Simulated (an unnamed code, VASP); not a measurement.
# SnS2: VASP beside the unnamed code

```
Sn S
1.0
     3.60500    0.00000    0.00000
    -1.80250    3.12202    0.00000
     0.00000    0.00000    5.29620
Sn S
1 2
Cartesian
  0.0000 0.0000 0.0000
  1.8025 1.0407 3.8593
  0.0000 2.0813 1.4369
```

Change from the starting cell: z stretched by -3 %, ions relaxed.

Alike in both runs: task relaxation of the atoms; functional PBE; k mesh 14 × 14 × 8; occupations fermi-dirac, width 0.02 eV; no spin polarisation.

|  | VASP | unnamed code |
| --- | --- | --- |
| version | VASP 6.6.1 | unnamed code |
| potentials or method | VASP PAW PBE potentials, release 64 (Sn_d, S) | plane-wave PAW, scalar-relativistic |
| plane-wave cutoff (eV) | 450 | 420 |
| valence electrons in the cell | 26 | 26 |

|  | VASP | unnamed code | unnamed code less VASP |
| --- | --- | --- | --- |
| gap on the k mesh at the Fermi level, each at its own relaxed structure (eV) | 0.82 | 0.81 | -0.018 |

The unnamed code's warnings: stress scf threshold loose.

Cost of the runs:

|  | VASP | unnamed code |
| --- | --- | --- |
| wall time | not given | 18 s |
| run on | 1 core | 1 thread |
| processor | virtual AMD Turin | Intel Xeon 6975P-C (Granite Rapids) |
| launch command | `mpirun -np 1 vasp_std > vasp.out` | `dft run input.yaml --threads 1 --pin off --max-ram 3072MiB --backend cpu --events-out ev --progress --plain --runs-dir out` |

Each run was timed once on a shared host, so it is rough. The unnamed code's time covers its whole relaxation, of 3 steps. The unnamed code was a development build. These times show the scale of the cost.
